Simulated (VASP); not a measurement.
# Cd5HgO6 (Cmmm) in VASP: a series of runs

Runs on Cd5HgO6. Level: PBE. Tasks: single point.

Program: VASP 6.6.1. These are calculated values, not measurements. Logs are shortened: lines on timing, memory, paths and dates and some standing lists are left out, and cuts for length are marked.

**1. The cell of the first run**

It takes space group Cmmm (No. 65, orthorhombic). Conventional cell: a = 4.780 Å, b = 14.497 Å, c = 4.776 Å, α = 90.00°, β = 90.00°, γ = 90.00°. Cd (site symmetry m2m) has 6 O at 2.39 to 2.44 Å within 3.2 Å. Within 3.2 Å of Cd (site symmetry mmm) lie 6 O at 2.39 Å. Within 3.1 Å of Cd (site symmetry m2m) lie 6 O at 2.35 to 2.41 Å. Within 3.2 Å of Hg (site symmetry mmm) lie 6 O at 2.39 to 2.49 Å. O (site symmetry m2m) has 5 Cd at 2.35 to 2.39 Å and 1 Hg at 2.49 Å within 3.1 Å. O (site symmetry mmm) has 4 Cd at 2.39 to 2.41 Å and 2 Hg at 2.39 Å within 3.2 Å. Within 3.2 Å of O (site symmetry m2m) lie 6 Cd at 2.39 to 2.42 Å. O (site symmetry mmm) has 2 Hg at 2.39 Å and 4 Cd at 2.39 to 2.44 Å within 3.2 Å.

**2. Single point, PBE**

INCAR

```
  PREC = Accurate
  ENCUT = 520
  EDIFF = 1E-7
  ISMEAR = 0
  SIGMA = 0.1
  LREAL = F
  LASPH = T
  NELM = 60
  ALGO = Normal
  ISIF = 2
  LWAVE = F
  LCHARG = F
  GGA = PE
  NBANDS = 66
```

KPOINTS

```
regular mesh
0
Gamma
  4 4 4
```

POSCAR

```
Cd5HgO6
1.0
    2.3897748000     -7.2482704000      0.0000000000
    2.3897748000      7.2482704000      0.0000000000
    0.0000000000      0.0000000000      4.7756556000
Cd Hg O
5 1 6
Direct
    0.8319690000      0.1680310000      0.0000000000
    0.1680310000      0.8319690000      0.0000000000
    0.5000000000      0.5000000000      0.0000000000
    0.3337440000      0.6662560000      0.5000000000
    0.6662560000      0.3337440000      0.5000000000
    0.0000000000      0.0000000000      0.5000000000
    0.1716930000      0.8283070000      0.5000000000
    0.5000000000      0.5000000000      0.5000000000
    0.8283070000      0.1716930000      0.5000000000
    0.6647310000      0.3352690000      0.0000000000
    0.0000000000      0.0000000000      0.0000000000
    0.3352690000      0.6647310000      0.0000000000
```

Potentials or basis: VASP PAW PBE potentials, release 64 (Cd, Hg, O).

Launch:

```sh
$ cat potpaw_PBE.64/Cd/POTCAR potpaw_PBE.64/Hg/POTCAR potpaw_PBE.64/O/POTCAR > POTCAR
$ mpirun -np 1 vasp_std > vasp.out
```

OUTCAR:

```text
PREC = Accurate
   ENCUT = 520
   EDIFF = 1E-7
   ISMEAR = 0
   LREAL = F
   LASPH = T
   NELM = 60
   ISIF = 2
   GGA = PE

 ion  position               nearest neighbor table
   1  0.832  0.168  0.000-   9 2.39   9 2.39  12 2.39  12 2.39  10 2.42  11 2.44   2 3.37   2 3.37
                             4 3.38   4 3.38   4 3.38   4 3.38   5 3.39   5 3.39   6 3.41   6 3.41
   2  0.168  0.832  0.000-   7 2.39   7 2.39  10 2.39  10 2.39  12 2.42  11 2.44   1 3.37   1 3.37
                             5 3.38   5 3.38   5 3.38   5 3.38   4 3.39   4 3.39   6 3.41   6 3.41
   3  0.500  0.500  0.000-   8 2.39   8 2.39  12 2.39  10 2.39  11 2.39  11 2.39   6 3.38   6 3.38
                             6 3.38   6 3.38   4 3.39   4 3.39   5 3.39   5 3.39   1 3.41   1 3.41
   4  0.334  0.666  0.500-   7 2.35  12 2.39  12 2.39   9 2.39   9 2.39   8 2.41   1 3.38   1 3.38
                             1 3.38   1 3.38   2 3.39   2 3.39   3 3.39   3 3.39   6 3.39   6 3.39
   5  0.666  0.334  0.500-   9 2.35  10 2.39  10 2.39   7 2.39   7 2.39   8 2.41   2 3.38   2 3.38
                             2 3.38   2 3.38   1 3.39   1 3.39   3 3.39   3 3.39   6 3.39   6 3.39
   6  0.000  0.000  0.500-  11 2.39  11 2.39   8 2.39   8 2.39   9 2.49   7 2.49   3 3.38   3 3.38
                             3 3.38   3 3.38   4 3.39   4 3.39   5 3.39   5 3.39   2 3.41   2 3.41
   7  0.172  0.828  0.500-   4 2.35   2 2.39   2 2.39   5 2.39   5 2.39   6 2.49
   8  0.500  0.500  0.500-   3 2.39   3 2.39   6 2.39   6 2.39   5 2.41   4 2.41
   9  0.828  0.172  0.500-   5 2.35   1 2.39   1 2.39   4 2.39   4 2.39   6 2.49
  10  0.665  0.335  0.000-   5 2.39   5 2.39   3 2.39   2 2.39   2 2.39   1 2.42
  11  0.000  0.000  0.000-   6 2.39   6 2.39   3 2.39   3 2.39   1 2.44   2 2.44
  12  0.335  0.665  0.000-   4 2.39   4 2.39   3 2.39   1 2.39   1 2.39   2 2.42

  LATTYP: Found a base centered orthorhombic cell.
 ALAT       =     4.7795496000
 B/A-ratio  =     3.0330349119
 C/A-ratio  =     0.9991852789

  Lattice vectors:

 A1 = (   2.3897748000,  -7.2482704000,   0.0000000000)
 A2 = (   2.3897748000,   7.2482704000,   0.0000000000)
 A3 = (   0.0000000000,   0.0000000000,   4.7756556000)

Analysis of symmetry for initial positions (statically):
=====================================================================
 Subroutine PRICEL returns:
 Original cell was already a primitive cell.

 Routine SETGRP: Setting up the symmetry group for a
 base centered orthorhombic supercell.

 Subroutine GETGRP returns: Found  8 space group operations
 (whereof  8 operations were pure point group operations)
 out of a pool of  8 trial point group operations.

The static configuration has the point symmetry D_2h.

Analysis of symmetry for dynamics (positions and initial velocities):
=====================================================================
 Subroutine PRICEL returns:
 Original cell was already a primitive cell.

 Routine SETGRP: Setting up the symmetry group for a
 base centered orthorhombic supercell.

 Subroutine GETGRP returns: Found  8 space group operations
 (whereof  8 operations were pure point group operations)
 out of a pool of  8 trial point group operations.

The dynamic configuration has the point symmetry D_2h.

 Subroutine INISYM returns: Found  8 space group operations
 (whereof  8 operations are pure point group operations),
 and found     1 'primitive' translations

----------------------------------------------------------------------------------------

                                     Primitive cell

  volume of cell :     165.4453

  direct lattice vectors                    reciprocal lattice vectors
     2.389774800 -7.248270400  0.000000000     0.209224735 -0.068981974  0.000000000
     2.389774800  7.248270400  0.000000000     0.209224735  0.068981974  0.000000000
     0.000000000  0.000000000  4.775655600     0.000000000  0.000000000  0.209395334

  length of vectors
     7.632067045  7.632067045  4.775655600     0.220303206  0.220303206  0.209395334

  position of ions in fractional coordinates (direct lattice)
     0.831969000  0.168031000  0.000000000
     0.168031000  0.831969000  0.000000000
     0.500000000  0.500000000  0.000000000
     0.333744000  0.666256000  0.500000000
     0.666256000  0.333744000  0.500000000
     0.000000000  0.000000000  0.500000000
     0.171693000  0.828307000  0.500000000
     0.500000000  0.500000000  0.500000000
     0.828307000  0.171693000  0.500000000
     0.664731000  0.335269000  0.000000000
     0.000000000  0.000000000  0.000000000
     0.335269000  0.664731000  0.000000000

  ion indices of the primitive-cell ions
   primitive index   ion index
                 1           1
                 2           2
                 3           3
                 4           4
                 5           5
                 6           6
                 7           7
                 8           8
                 9           9
                10          10
                11          11
                12          12

----------------------------------------------------------------------------------------

 KPOINTS: regular mesh

Automatic generation of k-mesh.
 Grid dimensions read from file:
 generate k-points for:    4    4    4

 Generating k-lattice:

  Cartesian coordinates                     Fractional coordinates (reciprocal lattice)
     0.052306184 -0.017245493  0.000000000     0.250000000  0.000000000  0.000000000
     0.052306184  0.017245493  0.000000000     0.000000000  0.250000000  0.000000000
     0.000000000  0.000000000  0.052348834     0.000000000  0.000000000  0.250000000

  Length of vectors
     0.055075802  0.055075802  0.052348834

  Shift w.r.t. Gamma in fractional coordinates (k-lattice)
     0.000000000  0.000000000  0.000000000

 Subroutine IBZKPT returns following result:
 ===========================================

 Found     21 irreducible k-points:

 Following reciprocal coordinates:
            Coordinates               Weight
  0.000000  0.000000  0.000000      1.000000
  0.250000 -0.000000  0.000000      4.000000
  0.500000 -0.000000  0.000000      2.000000
  0.250000  0.250000  0.000000      2.000000
  0.500000  0.250000  0.000000      4.000000
 -0.250000  0.250000  0.000000      2.000000
[... 13 lines left out ...]
 -0.250000  0.250000  0.500000      2.000000
  0.500000  0.500000  0.500000      1.000000
   k-points           NKPTS =     21   k-points in BZ     NKDIM =     21   number of bands    NBANDS=     66
   number of dos      NEDOS =    301   number of ions     NIONS =     12
   total plane-waves  NPLWV = 129600
   dimension x,y,z NGX =    60 NGY =   60 NGZ =   36
   dimension x,y,z NGXF=   120 NGYF=  120 NGZF=   72
   ions per type =               5   1   6
   NGX,Y,Z   is equivalent  to a cutoff of  13.07, 13.07, 12.53 a.u.
   NGXF,Y,Z  is equivalent  to a cutoff of  26.14, 26.14, 25.06 a.u.
 SYSTEM =  unknown system
   PREC   = accura    normal or accurate (medium, high low for compatibility)
   ISTART =      0    job   : 0-new  1-cont  2-samecut
   ICHARG =      2    charge: 1-file 2-atom 10-const
   ISPIN  =      1    spin polarized calculation?
   LNONCOLLINEAR =      F non collinear calculations
   LSORBIT =      F    spin-orbit coupling
   LASPH  =      T    aspherical Exc in radial PAW
   ENCUT  =  520.0 eV  38.22 Ry    6.18 a.u.  14.19 14.19  8.88*2*pi/ulx,y,z
   NELM   =     60;   NELMIN=  2; NELMDL= -5     # of ELM steps
   EDIFF  = 0.1E-06   stopping-criterion for ELM
   LREAL  =      F    real-space projection
   EDIFFG = 0.1E-05   stopping-criterion for IOM
   NSW    =      0    number of steps for IOM
   IBRION =     -1    ionic relax: 0-MD 1-quasi-New 2-CG
   NFREE  =      0    steps in history (QN), initial steepest desc. (CG)
   ISIF   =      2    stress and relaxation
   ISYM   =      2    0-nonsym 1-usesym 2-fastsym
   POTIM  = 0.5000    time-step for ionic-motion
   TEBEG  =    0.0;   TEEND  =   0.0 temperature during run
   PSTRESS=    0.0 pullay stress
   NELECT =     108.0000    total number of electrons
   NUPDOWN=      -1.0000    fix difference up-down
   EMIN   =  10.00;   EMAX   =-10.00  energy-range for DOS
   EFERMI =   0.00;   METHOD = LEGACY
   ISMEAR =     0;   SIGMA  =   0.10  broadening in eV -4-tet -1-fermi 0-gaus
   EFERMI_NEDOS =   21; number of points for ismear=-14 and -15
   IALGO  =     38    algorithm
   IMIX   =      4    mixing-type and parameters
     AMIX     =   0.40;   BMIX     =  1.00
     AMIX_MAG =   1.60;   BMIX_MAG =  1.00
  volume/ion in A,a.u.               =      13.79        93.04
  Fermi-wavevector in a.u.,A,eV,Ry     =   1.420140  2.683676 27.440215  2.016799
  Thomas-Fermi vector in A             =   2.541087
   LORBIT       =      0    0 simple, 1 ext, 2 COOP (PROOUT), +10 PAW based schemes
   GGA     = PE    functional components
   LHFCALC =     F    Hartree Fock is set to
   AEXX    =    0.0000 exact exchange contribution
   IVDW    =     0    specifies the selected vdW correction
   LEPSILON=     F    determine dielectric tensor
   LRPA    =     F    only Hartree local field effects (RPA)
 non-spin polarized calculation
 Gauss-broadening in eV      SIGMA  =   0.10
  energy-cutoff  :      520.00
  volume of cell :      165.45
 maximum number of plane-waves:      4488
 NGX is ok and might be reduce to    60
   NGX = 29   NGY = 29   NGZ = 17

 number of electron     108.0000004 magnetization

 Free energy of the ion-electron system (eV)
  ---------------------------------------------------
  ext. energy  EPLUGINS =         0.00000000
  ---------------------------------------------------
  free energy    TOTEN  =       -44.01367804 eV

  energy without entropy =      -44.01086403  energy(sigma->0) =      -44.01227103

 E-fermi :   2.1832     XC(G=0): -11.4160

 val. band max:        1.9384904598   @ k =  -0.2500   0.2500   0.0000
 cond. band min:       2.2307645718   @ k =   0.2500   0.2500   0.5000
 fundamental gap:      0.2922741120
 Fermi energy:         2.1831746084

 k-point     1 :       0.0000    0.0000    0.0000
  band No.  band energies     occupation
      1     -15.4573      2.00000
      2     -15.0024      2.00000
      3     -14.9789      2.00000
      4     -14.8271      2.00000
      5     -14.7223      2.00000
      6     -14.6830      2.00000
[... 58 lines left out ...]
     65      10.2735      0.00000
     66      11.0041      0.00000

 k-point     2 :       0.2500   -0.0000    0.0000
  band No.  band energies     occupation
      1     -15.3272      2.00000
      2     -14.9763      2.00000
      3     -14.9353      2.00000
      4     -14.7622      2.00000
      5     -14.7188      2.00000
      6     -14.6869      2.00000
[... 58 lines left out ...]
     65      10.4052      0.00000
     66      10.7832      0.00000

 k-point     3 :       0.5000   -0.0000    0.0000
  band No.  band energies     occupation
      1     -15.0861      2.00000
      2     -15.0744      2.00000
      3     -14.8096      2.00000
      4     -14.8047      2.00000
      5     -14.6826      2.00000
      6     -14.6788      2.00000
[... 1231 lines left out ...]
     65      10.2734      0.00000
     66      10.4411      0.00000

 k-point    21 :       0.5000    0.5000    0.5000
  band No.  band energies     occupation
      1     -15.0869      2.00000
      2     -15.0160      2.00000
      3     -14.8393      2.00000
      4     -14.8097      2.00000
      5     -14.6989      2.00000
      6     -14.6853      2.00000
[... 58 lines left out ...]
     65      10.6179      0.00000
     66      10.8819      0.00000

------------------------ aborting loop because EDIFF is reached ----------------------------------------

  FORCE on cell =-STRESS in cart. coord.  units (eV):
  Direction    XX          YY          ZZ          XY          YZ          ZX
  --------------------------------------------------------------------------------------
  -------------------------------------------------------------------------------------
  Total        1.1074658      1.2209476      1.1193594      0.0000000      0.0000000      0.0000000
  in kB       10.7247344     11.8236956     10.8399120      0.0000000      0.0000000      0.0000000
  external PRESSURE =      11.1294474 kB  Pullay stress =       0.0000000 kB

 VOLUME and BASIS-vectors are now :
 -----------------------------------------------------------------------------
  energy-cutoff  :      520.00
  volume of cell :      165.45
      direct lattice vectors                 reciprocal lattice vectors
     2.389774800 -7.248270400  0.000000000     0.209224735 -0.068981974  0.000000000
     2.389774800  7.248270400  0.000000000     0.209224735  0.068981974  0.000000000
     0.000000000  0.000000000  4.775655600     0.000000000  0.000000000  0.209395334

 POSITION                                       TOTAL-FORCE (eV/Angst)
 -----------------------------------------------------------------------------------
      2.38977     -4.81240      0.00000         0.000000      0.003663      0.000000
      2.38977      4.81240      0.00000         0.000000     -0.003663     -0.000000
      2.38977      0.00000      0.00000        -0.000000      0.000000      0.000000
      2.38977      2.41014      2.38783         0.000000     -0.007325      0.000000
      2.38977     -2.41014      2.38783         0.000000      0.007325      0.000000
      0.00000      0.00000      2.38783         0.000000      0.000000      0.000000
      2.38977      4.75932      2.38783         0.000000      0.003820      0.000000
      2.38977      0.00000      2.38783        -0.000000      0.000000      0.000000
      2.38977     -4.75932      2.38783         0.000000     -0.003820      0.000000
      2.38977     -2.38803      0.00000         0.000000      0.001098     -0.000000
      0.00000      0.00000      0.00000         0.000000      0.000000      0.000000
      2.38977      2.38803      0.00000         0.000000     -0.001098     -0.000000
 -----------------------------------------------------------------------------------
    total drift:                                0.000000     -0.000000     -0.000000

  FREE ENERGIE OF THE ION-ELECTRON SYSTEM (eV)
  ---------------------------------------------------
  free  energy   TOTEN  =       -44.0136780410 eV

  energy  without entropy=      -44.0108640265  energy(sigma->0) =      -44.01227103
```

It took 5.4 min on 1 thread of Intel Xeon Platinum 8259CL at 2.50GHz (Skylake/Cascade Lake), shared host; peak memory 0.46 GiB.

What came out:

| Quantity | Value |
| --- | --- |
| Free energy | -44.0137 eV |
| Pressure | 1.1 GPa |
| Largest force | 0.007 eV/Å |
| Band gap on the k mesh | zero (bands 54 and 55 overlap by 1.42 eV) |

Forces in eV/Å, atoms in the order of the input:
```
Cd   0.000  0.004  0.000
Cd   0.000 -0.004  0.000
Cd   0.000  0.000  0.000
Cd   0.000 -0.007  0.000
Cd   0.000  0.007  0.000
Hg   0.000  0.000  0.000
O    0.000  0.004  0.000
O    0.000  0.000  0.000
O    0.000 -0.004  0.000
O    0.000  0.001  0.000
O    0.000  0.000  0.000
O    0.000 -0.001  0.000
```

Caveat: spin-orbit coupling is left out, which moves the levels of the heavy elements.

(Part 1 of 2 ends here.)

The gap in the log of VASP goes by the Fermi energy; the results here count the filled bands.